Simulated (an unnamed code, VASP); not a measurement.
# CuI in VASP and in the unnamed code

```xyz
2
Lattice="0.0000 3.3689 3.1087 3.1087 0.0000 3.1087 3.1087 3.3689 0.0000" Properties=species:S:1:pos:R:3 pbc="T T T"
Cu    4.6630    5.0533    4.6630
I     0.0000    0.0000    0.0000
```

Alike in both runs: task single point; functional PBE; k mesh 8 × 8 × 8; occupations gaussian, width 0.05 eV; no spin polarisation.

|  | VASP | unnamed code |
| --- | --- | --- |
| version | VASP 6.6.1 | unnamed code |
| potentials or method | VASP PAW PBE potentials, release 64 (Cu, I) | scalar-relativistic, plane waves, PAW |
| plane-wave cutoff (eV) | 520 | 520 |
| valence electrons in the cell | 18 | 36 |

```tsv
	VASP	unnamed code	unnamed code less VASP
gap on the k mesh at the Fermi level (eV)	0.75	0.73	-0.014
least direct gap on the mesh (eV)	0.75	0.73	-0.014
pressure (GPa)	-3.9	-3.9	-0.04
traceless stress, the component that is largest in VASP (GPa)	-1.04	-1.04	-0.004
```

The functional is the same, so the differences come from potentials, cutoffs and numerics. VASP's potentials hold 18 valence electrons a cell and the unnamed code's 36, so a difference there can come from the potentials and not from the codes.

Spin-orbit coupling is off throughout.

Time and hardware:

- unnamed code: 12 s of wall time on 1 thread of an Arm Neoverse V1, started by `dft run input.yaml --threads 1 --pin off --max-ram 2048MiB --backend cpu --events-out ev --progress --plain --runs-dir out`.

Each run was timed once on a shared host, so it is rough. A run may also have computed things that aren't shown. The unnamed code was a development build. These times show the scale of the cost.
